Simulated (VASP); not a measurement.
# Si (a cell with a defect) in VASP: further runs, part 2 of 3

VASP 6.6.1. The steps go on from the part before.

## 3. Single point, PBE+D3(BJ)

INCAR reads:

```
SYSTEM = Si
  PREC = Accurate
  ENCUT = 400
  EDIFF = 1E-6
  ISMEAR = -1
  SIGMA = 0.05
  LREAL = .FALSE.
  LASPH = .TRUE.
  NELM = 120
  ALGO = Normal
  ISIF = 2
  LWAVE = .FALSE.
  LCHARG = .FALSE.
  GGA = PE
  IVDW = 12
  NBANDS = 48
  GGA_COMPAT = .FALSE.
```

KPOINTS reads:

```
regular mesh
0
G
  2 2 2
  0 0 0
```

POSCAR reads:

```
Si
1.0
    0.0000000000      5.4300000000      5.4300000000
    5.4300000000      0.0000000000      5.4300000000
    5.4300000000      5.4300000000      0.0000000000
Si
17
Direct
    0.1441896869     -0.1840423573     -0.0187569061
    0.4297790055     -0.0875322284     -0.0231123389
    0.2292173112     -0.1638029466      0.5576887661
    0.3355432781      0.0055248619      0.6419521179
    0.1653683241      0.2712983425      0.0272836096
    0.2903499079      0.4468692449      0.0939226519
    0.1784898711      0.3602025783      0.4841620626
    0.2784530387      0.4871270718      0.6415101289
    0.7863627993     -0.2428084715      0.0288858195
    0.7524401473     -0.0421086556      0.1942817680
    0.7129558011     -0.1503775322      0.5656445672
    0.8579465930     -0.0291620626      0.6607090239
    0.6676243094      0.3473480663      0.0046040516
    0.7971915285      0.4017219153      0.1767495396
    0.6777716390      0.3303130755      0.5706445672
    0.8313627993      0.4668692449      0.6467403315
    0.1666942910      0.8189226519      0.2902302026
```

Potentials or basis: VASP PAW PBE potentials, release 64 (Si).

Started as:

```sh
$ cat potpaw_PBE.64/Si/POTCAR > POTCAR
$ mpirun -np 1 vasp_std > vasp.out
```

OUTCAR:

```text
SYSTEM = Si
   PREC = Accurate
   ENCUT = 400
   EDIFF = 1E-6
   ISMEAR = -1
   LREAL = .FALSE.
   LASPH = .TRUE.
   NELM = 120
   ISIF = 2
   GGA = PE
   IVDW = 12
 IVDW          = 12

 ion  position               nearest neighbor table
   1  0.144  0.816  0.981-   6 2.32   4 2.36  17 2.48  10 2.55   2 2.62   9 2.82   3 2.92
   2  0.430  0.912  0.977-  17 2.29   9 2.54   5 2.56   1 2.62   4 2.68  11 2.92  12 3.05
   3  0.229  0.836  0.558-   4 2.28   8 2.29  12 2.33  17 2.41   1 2.92
   4  0.336  0.006  0.642-   3 2.28   7 2.28   1 2.36  11 2.39   2 2.68
   5  0.165  0.271  0.027-  14 2.32   6 2.34   8 2.50   2 2.56  17 3.02
   6  0.290  0.447  0.094-   1 2.32   5 2.34  13 2.40   7 2.48
   7  0.178  0.360  0.484-  16 2.20   4 2.28   8 2.42   6 2.48  17 3.03
   8  0.278  0.487  0.642-   3 2.29   7 2.42   5 2.50  15 2.54  17 2.79
   9  0.786  0.757  0.029-  10 2.30  14 2.35  12 2.39   2 2.54   1 2.82
  10  0.752  0.958  0.194-   9 2.30  11 2.44  13 2.48   1 2.55
  11  0.713  0.850  0.566-  12 2.27   4 2.39  16 2.43  10 2.44   2 2.92  17 3.00
  12  0.858  0.971  0.661-  11 2.27  15 2.29   3 2.33   9 2.39  17 2.98   2 3.05
  13  0.668  0.347  0.005-  16 2.27  14 2.28   6 2.40  10 2.48
  14  0.797  0.402  0.177-  13 2.28   5 2.32   9 2.35  15 2.52
  15  0.678  0.330  0.571-  12 2.29  16 2.32  14 2.52   8 2.54
  16  0.831  0.467  0.647-   7 2.20  13 2.27  15 2.32  11 2.43
  17  0.167  0.819  0.290-   2 2.29   3 2.41   1 2.48   8 2.79  12 2.98  11 3.00   5 3.02   7 3.03

  LATTYP: Found a face centered cubic cell.
 ALAT       =    10.8600000000

  Lattice vectors:

 A1 = (   0.0000000000,   5.4300000000,   5.4300000000)
 A2 = (   5.4300000000,   0.0000000000,   5.4300000000)
 A3 = (   5.4300000000,   5.4300000000,   0.0000000000)

Analysis of symmetry for initial positions (statically):
=====================================================================
 Subroutine PRICEL returns:
 Original cell was already a primitive cell.

 Routine SETGRP: Setting up the symmetry group for a
 face centered cubic supercell.

 Subroutine GETGRP returns: Found  1 space group operations
 (whereof  1 operations were pure point group operations)
 out of a pool of 48 trial point group operations.

The static configuration has the point symmetry C_1 .
[... 153 lines left out ...]
   AEXX    =    0.0000 exact exchange contribution
   IVDW    =    12    specifies the selected vdW correction
   LEPSILON=     F    determine dielectric tensor
   LRPA    =     F    only Hartree local field effects (RPA)
 non-spin polarized calculation
  energy-cutoff  :      400.00
  volume of cell :      320.21
 maximum number of plane-waves:      5817
   NGX = 25   NGY = 25   NGZ = 25

 number of electron      68.0000000 magnetization

 Free energy of the ion-electron system (eV)
  ---------------------------------------------------
  ext. energy  EPLUGINS =         0.00000000
  ---------------------------------------------------
  free energy    TOTEN  =       -85.67776382 eV

  energy without entropy =      -85.65111547  energy(sigma->0) =      -85.66443965

 E-fermi :   6.7171     XC(G=0):  -9.7667

 val. band max:        6.6709860742   @ k =   0.0000   0.0000   0.0000
 cond. band min:       6.7990271028   @ k =   0.5000   0.5000   0.5000
 fundamental gap:      0.1280410286
 Fermi energy:         6.7170822755

 k-point     1 :       0.0000    0.0000    0.0000
  band No.  band energies     occupation
      1      -6.0111      2.00000
      2      -3.7305      2.00000
      3      -3.5049      2.00000
      4      -3.4250      2.00000
      5      -3.1445      2.00000
      6      -2.3698      2.00000
[... 381 lines left out ...]
     45      10.0518      0.00000
     46      10.1809      0.00000
 [bands above 46 left out]

------------------------ aborting loop because EDIFF is reached ----------------------------------------

 Edisp (eV)   -5.64515

 E8    (eV) :    -2.3316

  FORCE on cell =-STRESS in cart. coord.  units (eV):
  Direction    XX          YY          ZZ          XY          YZ          ZX
  --------------------------------------------------------------------------------------
  -------------------------------------------------------------------------------------
  Total      -1.72987    -0.36408     0.66080     1.32078     1.62169    -0.57351
  in kB      -8.65552    -1.82173     3.30636     6.60861     8.11428    -2.86960
  external pressure =       -2.39 kB  Pullay stress =        0.00 kB

 VOLUME and BASIS-vectors are now :
 -----------------------------------------------------------------------------
  energy-cutoff  :      400.00
  volume of cell :      320.21
      direct lattice vectors                 reciprocal lattice vectors
     0.000000000  5.430000000  5.430000000    -0.092081031  0.092081031  0.092081031
     5.430000000  0.000000000  5.430000000     0.092081031 -0.092081031  0.092081031
     5.430000000  5.430000000  0.000000000     0.092081031  0.092081031 -0.092081031

 POSITION                                       TOTAL-FORCE (eV/Angst)
 -----------------------------------------------------------------------------------
      9.75880      6.11110      5.21360         0.693126     -0.535074     -0.305039
     10.25920      7.63820      7.28840         0.369764     -0.264443      0.485370
      7.56880      4.27290      5.78520        -0.480093     -0.674861      0.176268
      3.51580      5.30780      1.85200        -0.231299      1.131922     -0.258984
      1.62130      1.04610      2.37110        -1.317149     -0.008945      0.615518
      2.93650      2.08660      4.00310         0.483416      1.149866     -0.110482
[... 9 lines left out ...]
      6.04690      8.02610      7.04940         1.256128     -1.222077     -0.230406
      6.02270      2.48110      5.35190         0.501057     -0.107280     -0.542354
 -----------------------------------------------------------------------------------
    total drift:                               -0.000014     -0.000110      0.000072

  FREE ENERGIE OF THE ION-ELECTRON SYSTEM (eV)
  ---------------------------------------------------
  free  energy   TOTEN  =       -91.3229091656 eV

  energy  without entropy=      -91.2962608152  energy(sigma->0) =      -91.30958499
```

Run time: 2.9 min. Hardware: 1 thread of Intel Xeon 8481C, shared host; peak memory 0.34 GiB.

Results:

| Quantity | Value |
| --- | --- |
| Free energy | -91.3229 eV |
| Pressure | -0.2 GPa |
| Largest force | 2.230 eV/Å |
| Band gap on the k mesh | zero (bands 34 and 35 overlap by 0.78 eV) |
| Dispersion energy per atom | -0.332 eV |

Forces on the atoms (eV/Å):
```
Si   0.693 -0.535 -0.305
Si   0.370 -0.264  0.485
Si  -0.480 -0.675  0.176
Si  -0.231  1.132 -0.259
Si  -1.317 -0.009  0.616
Si   0.483  1.150 -0.110
Si  -0.558  0.334  2.133
Si  -0.744  1.399 -0.537
Si   0.288 -0.979 -0.016
Si  -0.007  0.344  0.951
Si  -1.329 -0.766 -0.445
Si   0.077  0.842 -0.408
Si  -0.054  0.315 -1.553
Si   1.198  0.984  0.050
Si  -0.146 -1.942 -0.006
Si   1.256 -1.222 -0.230
Si   0.501 -0.107 -0.542
```

Stress tensor (GPa, compression positive):
```
-0.87  0.66 -0.29
 0.66 -0.18  0.81
-0.29  0.81  0.33
```

Caveat: the k points lie up to 0.50 Å⁻¹ apart, too coarse for converged energies and pressures of a metal.

(Continued in part 3 of 3.)

The gap in the log of VASP goes by the Fermi energy; the results here count the filled bands.